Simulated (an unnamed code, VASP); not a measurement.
# Si2N: VASP beside the unnamed code

```
Si N
1.0
     2.66138    0.00000    0.00000
     0.00000    2.66138    0.00000
     0.00000    0.00000    5.08478
Si N
2 1
Direct
  0.50000 0.50000 0.27000
  0.50000 0.50000 0.73000
  0.00000 0.00000 0.00000
```

Change from the starting cell: species swapped into the FeSi2 type (P4/mmm, No. 123).

Alike in both runs: task relaxation of cell and atoms; functional PBE; k mesh 7 × 7 × 4; occupations gaussian, width 0.2 eV; no spin polarisation.

|  | VASP | unnamed code |
| --- | --- | --- |
| version | VASP 6.6.1 | unnamed code |
| potentials or method | VASP PAW PBE potentials, release 64 (Si, N) | scalar-relativistic, plane waves, PAW |
| plane-wave cutoff (eV) | 600 | 420 |
| valence electrons in the cell | 13 | 13 |

|  | VASP | unnamed code | unnamed code less VASP |
| --- | --- | --- | --- |
| gap on the k mesh at the Fermi level, each at its own relaxed structure (eV) | none | none | - |
| relaxed volume (Å³/atom) | 12.35 | 12.40 | +0.047 |
| relaxed length of the cell vector where the two differ most in proportion (Å) | 2.647 | 2.653 | +0.0055 |

A gap of «none» marks a metal or a gap that the smearing closes.

Run times:

|  | VASP | unnamed code |
| --- | --- | --- |
| wall time | not given | 3.7 s |
| run on | 1 core | 1 thread |
| processor | Intel Xeon (Emerald Rapids) | AMD EPYC 9R45 (Zen 5) |
| launch command | `mpirun -np 1 vasp_std > vasp.out` | `dft run input.yaml --threads 1 --pin off --max-ram 2560MiB --backend cpu --events-out ev --progress --plain --runs-dir out` |

Each time is that of a single run on a shared host, so it is rough. The unnamed code's time covers its whole relaxation, of 8 steps. The unnamed code was a development build. These times show the scale of the cost.
